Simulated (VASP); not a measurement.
Wanted: the native input for a VASP 6.6.1 run.

| Quantity | Value |
| --- | --- |
| Task | relaxation of cell and atoms |
| Functional | PBEsol |
| Potentials or basis | VASP PAW PBE potentials, release 64 (Hf_pv) |
| Cutoff | 600 eV |
| k mesh | 8 × 8 × 8 |
| Occupations | gaussian, width 0.1 eV |
| Spin | no spin polarisation |
| Dipole correction | no |
| Further INCAR settings | ALGO = Fast; EDIFF = 1e-06; IBRION = 2; EDIFFG = -0.01; NSW = 100; ISIF = 3 |

The structure of Hf lies in POSCAR:

```
Hf
1.0
    5.5505603071      0.0000000000      0.0000000000
    0.0000000000      5.5505603071      0.0000000000
    0.0000000000      0.0000000000      5.5505603071
Hf
8
Direct
    0.5000000000      0.5000000000      0.5000000000
    0.0000000000      0.0000000000      0.0000000000
    0.2500000000      0.0000000000      0.5000000000
    0.5000000000      0.2500000000      0.0000000000
    0.5000000000      0.7500000000      0.0000000000
    0.7500000000      0.0000000000      0.5000000000
    0.0000000000      0.5000000000      0.7500000000
    0.0000000000      0.5000000000      0.2500000000
```

The input as run:

INCAR

```
SYSTEM = Hf
PREC = Accurate
ENCUT = 600
EDIFF = 1E-6
ISMEAR = 0
SIGMA = 0.1
LREAL = .FALSE.
LASPH = .TRUE.
NELM = 100
ALGO = Fast
ISIF = 3
LWAVE = .FALSE.
LCHARG = .FALSE.
GGA = PS
IBRION = 2
NSW = 100
EDIFFG = -0.01
```

KPOINTS

```
Automatic mesh
0
G
  8 8 8
  0 0 0
```

Potentials or basis: VASP PAW PBE potentials, release 64 (Hf_pv).

Run with:

```bash
$ cat potpaw_PBE.64/Hf_pv/POTCAR > POTCAR
$ mpirun -np 1 vasp_std > vasp.out
```

It gave:

| Item | Value |
| --- | --- |
| Relaxed volume | 21.35 Å³/atom |
| Relaxed cell | a = 5.548 Å, b = 5.548 Å, c = 5.548 Å, α = 90.00°, β = 90.00°, γ = 90.00° |
| Space group after relaxing (to 0.1 Å) | Pm-3n (No. 223) |
| Energy gained by relaxing | 0.0 meV/atom |
| Ionic steps | 3 |
| Pressure after relaxing | 0.0 GPa |
| Band gap on the k mesh | zero (bands 40 and 41 overlap by 0.54 eV) |

Caveat: the PAW data sets were made with another functional, which shifts forces and pressure a little; spin-orbit coupling is left out, which moves the levels of the heavy elements.

It took 5.5 min on 1 thread of Intel(R) Xeon(R) 6975P-C (Granite Rapids), with other jobs on the host, peak memory 0.5 GiB.
